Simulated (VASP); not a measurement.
# AlGaN2 (P3m1) in VASP: single point with HSE06

Aim: the single point of AlGaN2 with HSE06.

Everything below comes from runs of VASP 6.6.1. Logs are shortened: lines on timing, memory, paths and dates and some standing lists are left out, and cuts for length are marked.

## (1) The cell of the first run

Symmetry: P3m1, No. 156, trigonal system. Conventional cell: a = 3.143 Å, b = 3.143 Å, c = 5.093 Å, α = 90.00°, β = 90.00°, γ = 120.00°. Within 2.5 Å of Al (site symmetry 3m) lie 4 N at 1.89 to 1.90 Å. Within 2.6 Å of Ga (site symmetry 3m) lie 4 N at 1.93 to 1.96 Å. Within 2.5 Å of N (site symmetry 3m) lie 1 Al at 1.89 Å and 3 Ga at 1.93 Å. Within 2.5 Å of N (site symmetry 3m) lie 3 Al at 1.90 Å and 1 Ga at 1.96 Å.

## (2) Single point, HSE06

POSCAR

```
AlGaN2
1.0
    3.1434252287      0.0000000000      0.0000000000
   -1.5717126144      2.7222861030      0.0000000000
    0.0000000000      0.0000000000      5.0929780160
Al Ga N
1 1 2
Direct
    0.3333333333      0.6666666667     -0.0027286701
    0.6666666667      0.3333333333      0.4992736221
    0.3333333333      0.6666666667      0.3690348424
    0.6666666667      0.3333333333      0.8844202056
```

INCAR.step1

```
PREC = Accurate ; ENCUT = 520
EDIFF = 1E-5 ; ISMEAR = 0
SIGMA = 0.01 ; LREAL = F
LASPH = T ; NELM = 100
ALGO = Normal ; ISIF = 2
LWAVE = T ; LCHARG = F
GGA = PE ; NBANDS = 21
```

INCAR.step2

```
PREC = Accurate ; ENCUT = 520
EDIFF = 1E-6 ; ISMEAR = 0
SIGMA = 0.01 ; LREAL = F
LASPH = T ; NELM = 100
ALGO = Normal ; ISIF = 2
LWAVE = F ; LCHARG = F
GGA = PE ; LHFCALC = T
HFSCREEN = 0.2079 ; PRECFOCK = Normal
ISTART = 1 ; NBANDS = 21
```

KPOINTS

```
Automatic mesh
0
Gamma
  6 6 4
```

Potentials or basis: VASP PAW PBE potentials, release 64 (Al, Ga_d, N).

Started as:

```
$ cat potpaw_PBE.64/Al/POTCAR potpaw_PBE.64/Ga_d/POTCAR potpaw_PBE.64/N/POTCAR > POTCAR
$ cp INCAR.step1 INCAR
$ mpirun -np 1 vasp_std > vasp.out
$ cp INCAR.step2 INCAR
$ mpirun -np 1 vasp_std > vasp.out
```

OUTCAR:

```text
PREC = Accurate
   ENCUT = 520
   EDIFF = 1E-6
   ISMEAR = 0
   LREAL = F
   LASPH = T
   NELM = 100
   ISIF = 2
   GGA = PE
   LHFCALC = T
   HFSCREEN = 0.2079
   PRECFOCK = Normal
   ISTART = 1

 ion  position               nearest neighbor table
   1  0.333  0.667  0.997-   3 1.89   4 1.90   4 1.90   4 1.90   2 3.12   2 3.12   2 3.12   2 3.14
                             2 3.14   2 3.14
   2  0.667  0.333  0.499-   3 1.93   3 1.93   3 1.93   4 1.96   1 3.12   1 3.12   1 3.12   1 3.14
                             1 3.14   1 3.14
   3  0.333  0.667  0.369-   1 1.89   2 1.93   2 1.93   2 1.93
   4  0.667  0.333  0.884-   1 1.90   1 1.90   1 1.90   2 1.96

  LATTYP: Found a hexagonal cell.
 ALAT       =     3.1434252287
 C/A-ratio  =     1.6202001465

  Lattice vectors:

 A1 = (   3.1434252287,   0.0000000000,   0.0000000000)
 A2 = (  -1.5717126144,   2.7222861030,   0.0000000000)
 A3 = (   0.0000000000,   0.0000000000,   5.0929780160)

Analysis of symmetry for initial positions (statically):
=====================================================================
 Subroutine PRICEL returns:
 Original cell was already a primitive cell.

 Routine SETGRP: Setting up the symmetry group for a
 hexagonal supercell.

 Subroutine GETGRP returns: Found  6 space group operations
 (whereof  6 operations were pure point group operations)
 out of a pool of 24 trial point group operations.

The static configuration has the point symmetry C_3v.

Analysis of symmetry for dynamics (positions and initial velocities):
=====================================================================
 Subroutine PRICEL returns:
 Original cell was already a primitive cell.

 Routine SETGRP: Setting up the symmetry group for a
 hexagonal supercell.

 Subroutine GETGRP returns: Found  6 space group operations
 (whereof  6 operations were pure point group operations)
 out of a pool of 24 trial point group operations.

The dynamic configuration has the point symmetry C_3v.

 Subroutine INISYM returns: Found  6 space group operations
 (whereof  6 operations are pure point group operations),
 and found     1 'primitive' translations

----------------------------------------------------------------------------------------

                                     Primitive cell

  volume of cell :      43.5822

  direct lattice vectors                    reciprocal lattice vectors
     3.143425229  0.000000000  0.000000000     0.318124316  0.183669159  0.000000000
    -1.571712614  2.722286103  0.000000000     0.000000000  0.367338319  0.000000000
     0.000000000  0.000000000  5.092978016     0.000000000  0.000000000  0.196348776

  length of vectors
     3.143425229  3.143425229  5.092978016     0.367338319  0.367338319  0.196348776

  position of ions in fractional coordinates (direct lattice)
     0.333333333  0.666666667  0.997271330
     0.666666667  0.333333333  0.499273622
     0.333333333  0.666666667  0.369034842
     0.666666667  0.333333333  0.884420206

  ion indices of the primitive-cell ions
   primitive index   ion index
                 1           1
                 2           2
                 3           3
                 4           4

----------------------------------------------------------------------------------------

 KPOINTS: Automatic mesh

Automatic generation of k-mesh.
 Grid dimensions read from file:
 generate k-points for:    6    6    4

 Generating k-lattice:

  Cartesian coordinates                     Fractional coordinates (reciprocal lattice)
     0.053020719  0.030611527  0.000000000     0.166666667  0.000000000  0.000000000
     0.000000000  0.061223053  0.000000000     0.000000000  0.166666667  0.000000000
     0.000000000  0.000000000  0.049087194     0.000000000  0.000000000  0.250000000

  Length of vectors
     0.061223053  0.061223053  0.049087194

  Shift w.r.t. Gamma in fractional coordinates (k-lattice)
     0.000000000  0.000000000  0.000000000

 Subroutine IBZKPT returns following result:
 ===========================================

 Found     24 irreducible k-points:

 Following reciprocal coordinates:
            Coordinates               Weight
  0.000000  0.000000  0.000000      1.000000
  0.166667  0.000000  0.000000      6.000000
  0.333333  0.000000  0.000000      6.000000
  0.500000  0.000000  0.000000      3.000000
  0.166667  0.166667  0.000000      6.000000
  0.333333  0.166667  0.000000     12.000000
[... 16 lines left out ...]
  0.333333  0.166667  0.500000     12.000000
  0.333333  0.333333  0.500000      2.000000
   k-points           NKPTS =     24   k-points in BZ     NKDIM =    144   number of bands    NBANDS=     21
   number of dos      NEDOS =    301   number of ions     NIONS =      4
   total plane-waves  NPLWV =  23040
   dimension x,y,z NGX =    24 NGY =   24 NGZ =   40
   dimension x,y,z NGXF=    48 NGYF=   48 NGZF=   80
   ions per type =               1   1   2
   NGX,Y,Z   is equivalent  to a cutoff of  12.69, 12.69, 13.06 a.u.
   NGXF,Y,Z  is equivalent  to a cutoff of  25.39, 25.39, 26.11 a.u.
 SYSTEM =  unknown system
   PREC   = accura    normal or accurate (medium, high low for compatibility)
   ISTART =      1    job   : 0-new  1-cont  2-samecut
   ICHARG =      0    charge: 1-file 2-atom 10-const
   ISPIN  =      1    spin polarized calculation?
   LNONCOLLINEAR =      F non collinear calculations
   LSORBIT =      F    spin-orbit coupling
   LASPH  =      T    aspherical Exc in radial PAW
   ENCUT  =  520.0 eV  38.22 Ry    6.18 a.u.   5.84  5.84  9.47*2*pi/ulx,y,z
   NELM   =    100;   NELMIN=  2; NELMDL=  0     # of ELM steps
   EDIFF  = 0.1E-05   stopping-criterion for ELM
   LREAL  =      F    real-space projection
   EDIFFG = 0.1E-04   stopping-criterion for IOM
   NSW    =      0    number of steps for IOM
   IBRION =     -1    ionic relax: 0-MD 1-quasi-New 2-CG
   NFREE  =      0    steps in history (QN), initial steepest desc. (CG)
   ISIF   =      2    stress and relaxation
   ISYM   =      3    0-nonsym 1-usesym 2-fastsym
   POTIM  = 0.5000    time-step for ionic-motion
   TEBEG  =    0.0;   TEEND  =   0.0 temperature during run
   PSTRESS=    0.0 pullay stress
   NELECT =      26.0000    total number of electrons
   NUPDOWN=      -1.0000    fix difference up-down
   EMIN   =  10.00;   EMAX   =-10.00  energy-range for DOS
   EFERMI =   0.00;   METHOD = LEGACY
   ISMEAR =     0;   SIGMA  =   0.01  broadening in eV -4-tet -1-fermi 0-gaus
   EFERMI_NEDOS =   21; number of points for ismear=-14 and -15
   IALGO  =     38    algorithm
   IMIX   =      1    mixing-type and parameters
     AMIX     =   0.40;   BMIX     =  1.00
     AMIX_MAG =   1.60;   BMIX_MAG =  1.00
  volume/ion in A,a.u.               =      10.90        73.53
  Fermi-wavevector in a.u.,A,eV,Ry     =   1.378150  2.604325 25.841497  1.899296
  Thomas-Fermi vector in A             =   2.503238
   LORBIT       =      0    0 simple, 1 ext, 2 COOP (PROOUT), +10 PAW based schemes
   GGA     = PE    functional components
   LHFCALC =     T    Hartree Fock is set to
   PRECFOCK=normal    Normal, Fast or Accurate (Low or Medium for compatibility)
   ENCUT4O =  -1.0   cutoff for four orbital integrals eV
   NKREDX  =     1    reduce k-point grid by
   NKREDY  =     1    reduce k-point grid by
   NKREDZ  =     1    reduce k-point grid by
   AEXX    =    0.2500 exact exchange contribution
   HFSCREEN=    0.2079 screening length (either q_TF or 0.3 A-1)
   HFSCREENC=   0.2079 screening length for correlation (either q_TF or 0.3 A-1)
   ENCUTFOCK=  -1.0 apply spherical cutoff to Coloumb kernel
   IVDW    =     0    specifies the selected vdW correction
   LEPSILON=     F    determine dielectric tensor
   LRPA    =     F    only Hartree local field effects (RPA)
 non-spin polarized calculation
 Gauss-broadening in eV      SIGMA  =   0.01
  energy-cutoff  :      520.00
  volume of cell :       43.58
 maximum number of plane-waves:      1194
 NGX is ok and might be reduce to    24
  NGX = 18; NGY = 18; NGZ = 30

 number of electron      26.0000019 magnetization

 Free energy of the ion-electron system (eV)
  ---------------------------------------------------
  ext. energy  EPLUGINS =         0.00000000
  ---------------------------------------------------
  free energy    TOTEN  =       -32.17169109 eV

  energy without entropy =      -32.17169109  energy(sigma->0) =      -32.17169109

 E-fermi :   5.0518     XC(G=0):  -9.3077

 val. band max:        4.9473392617   @ k =   0.0000   0.0000   0.0000
 cond. band min:       9.1675948996   @ k =   0.0000   0.0000   0.0000
 fundamental gap:      4.2202556380
 Fermi energy:         5.0517538421

 k-point     1 :       0.0000    0.0000    0.0000
  band No.  band energies     occupation
      1     -12.2589      2.00000
      2     -11.2260      2.00000
      3     -10.2923      2.00000
      4     -10.2923      2.00000
      5     -10.0201      2.00000
      6     -10.0201      2.00000
[... 13 lines left out ...]
     20      18.9438      0.00000
     21      18.9438      0.00000

 k-point     2 :       0.1667    0.0000    0.0000
  band No.  band energies     occupation
      1     -11.9778      2.00000
      2     -11.1521      2.00000
      3     -10.2455      2.00000
      4     -10.2075      2.00000
      5     -10.0484      2.00000
      6     -10.0201      2.00000
[... 13 lines left out ...]
     20      18.7112      0.00000
     21      19.2373      0.00000

 k-point     3 :       0.3333    0.0000    0.0000
  band No.  band energies     occupation
      1     -11.5620      2.00000
      2     -10.9204      2.00000
      3     -10.1699      2.00000
      4     -10.1383      2.00000
      5      -9.9986      2.00000
      6      -9.6994      2.00000
[... 13 lines left out ...]
     20      18.5175      0.00000
     21      20.7783      0.00000
[... 457 lines left out ...]
 k-point    23 :       0.3333    0.1667    0.5000
  band No.  band energies     occupation
      1     -11.4559      2.00000
      2     -10.6302      2.00000
      3     -10.1822      2.00000
      4     -10.1262      2.00000
      5     -10.0104      2.00000
      6      -9.1654      2.00000
[... 13 lines left out ...]
     20      19.4356      0.00000
     21      19.8921      0.00000

 k-point    24 :       0.3333    0.3333    0.5000
  band No.  band energies     occupation
      1     -11.4314      2.00000
      2     -10.5835      2.00000
      3     -10.1946      2.00000
      4     -10.0889      2.00000
      5     -10.0458      2.00000
      6      -8.9759      2.00000
[... 13 lines left out ...]
     20      19.6242      0.00000
     21      21.2604      0.00000

------------------------ aborting loop because EDIFF is reached ----------------------------------------

  FORCE on cell =-STRESS in cart. coord.  units (eV):
  Direction    XX          YY          ZZ          XY          YZ          ZX
  --------------------------------------------------------------------------------------
  -------------------------------------------------------------------------------------
  Total       -0.0978193     -0.0978193     -0.1822583      0.0000000      0.0000000      0.0000000
  in kB       -3.5960568     -3.5960568     -6.7002234      0.0000000      0.0000000      0.0000000
  external PRESSURE =      -4.6307790 kB  Pullay stress =       0.0000000 kB

 VOLUME and BASIS-vectors are now :
 -----------------------------------------------------------------------------
  energy-cutoff  :      520.00
  volume of cell :       43.58
      direct lattice vectors                 reciprocal lattice vectors
     3.143425229  0.000000000  0.000000000     0.318124316  0.183669159  0.000000000
    -1.571712614  2.722286103  0.000000000     0.000000000  0.367338319  0.000000000
     0.000000000  0.000000000  5.092978016     0.000000000  0.000000000  0.196348776

 POSITION                                       TOTAL-FORCE (eV/Angst)
 -----------------------------------------------------------------------------------
     -0.00000      1.81486      5.07908         0.000000      0.000000      0.043333
      1.57171      0.90743      2.54279         0.000000     -0.000000     -0.062925
     -0.00000      1.81486      1.87949        -0.000000      0.000000      0.040675
      1.57171      0.90743      4.50433        -0.000000      0.000000     -0.021084
 -----------------------------------------------------------------------------------
    total drift:                               -0.000001      0.000000      0.000396

  FREE ENERGIE OF THE ION-ELECTRON SYSTEM (eV)
  ---------------------------------------------------
  free  energy   TOTEN  =       -32.1716910851 eV

  energy  without entropy=      -32.1716910851  energy(sigma->0) =      -32.17169109
```

It took 52 min on 1 thread of Intel Xeon Platinum 8488C (Sapphire Rapids), shared host; peak memory 0.29 GiB.

What came out:

* Free energy: -32.1717 eV
* Pressure: -0.5 GPa
* Largest force: 0.063 eV/Å
* Band gap on the k mesh: 4.22 eV

Forces on the atoms (eV/Å):
```
Al   0.000  0.000  0.043
Ga   0.000  0.000 -0.063
N    0.000  0.000  0.041
N    0.000  0.000 -0.021
```

Caveat: the PAW data sets were made with another functional, which shifts forces and pressure a little.
